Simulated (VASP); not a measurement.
Write the native input for VASP 6.6.1 that does the following.

| Quantity | Value |
| --- | --- |
| Task | single point |
| Functional | LDA |
| Potentials or basis | VASP PAW LDA potentials, release 64 (Th, N) |
| Cutoff | 520 eV |
| k mesh | 6 × 6 × 6 |
| Occupations | gaussian, width 0.05 eV |
| Spin | no spin polarisation |
| Dipole correction | no |
| Further INCAR settings | ALGO = Normal; EDIFF = 1e-06; NBANDS = 16 |

The structure of ThN lies in POSCAR:

```
ThN
1.0
    0.0000000000      2.9698503101      2.9698503101
    2.9698503101      0.0000000000      2.9698503101
    2.9698503101      2.9698503101      0.0000000000
Th N
1 1
Direct
    0.0000000000      0.0000000000      0.0000000000
    0.2500000000      0.2500000000      0.2500000000
```

The input as run:

INCAR

```
SYSTEM = ThN
ALGO = Normal ; EDIFF = 1E-6
ENCUT = 520 ; GGA = CA
ISIF = 2 ; ISMEAR = 0
LASPH = .TRUE. ; LCHARG = .FALSE.
LREAL = .FALSE. ; LWAVE = .FALSE.
NBANDS = 16 ; NELM = 100
PREC = Accurate ; SIGMA = 0.05
```

KPOINTS

```
k-points
0
G
  6 6 6
  0 0 0
```

Potentials or basis: VASP PAW LDA potentials, release 64 (Th, N).

Run with:

```bash
$ cat potpaw_LDA.64/Th/POTCAR potpaw_LDA.64/N/POTCAR > POTCAR
$ mpirun -np 1 vasp_std > vasp.out
```

Results of the run:

```yaml
Pressure: -20.0 GPa
Band_gap_on_the_k_mesh: zero (an odd number of electrons rules out a gap without spin polarisation)
```

Caveat: the cell stands under tension; spin-orbit coupling is left out, which moves the levels of the heavy elements; an odd number of electrons without spin polarisation forces a metal; a magnetic or distorted state may lie lower.

Wall time 10 s on 1 thread of AMD EPYC 9R45 (Zen 5), with other jobs on the host, peak memory 0.13 GiB.
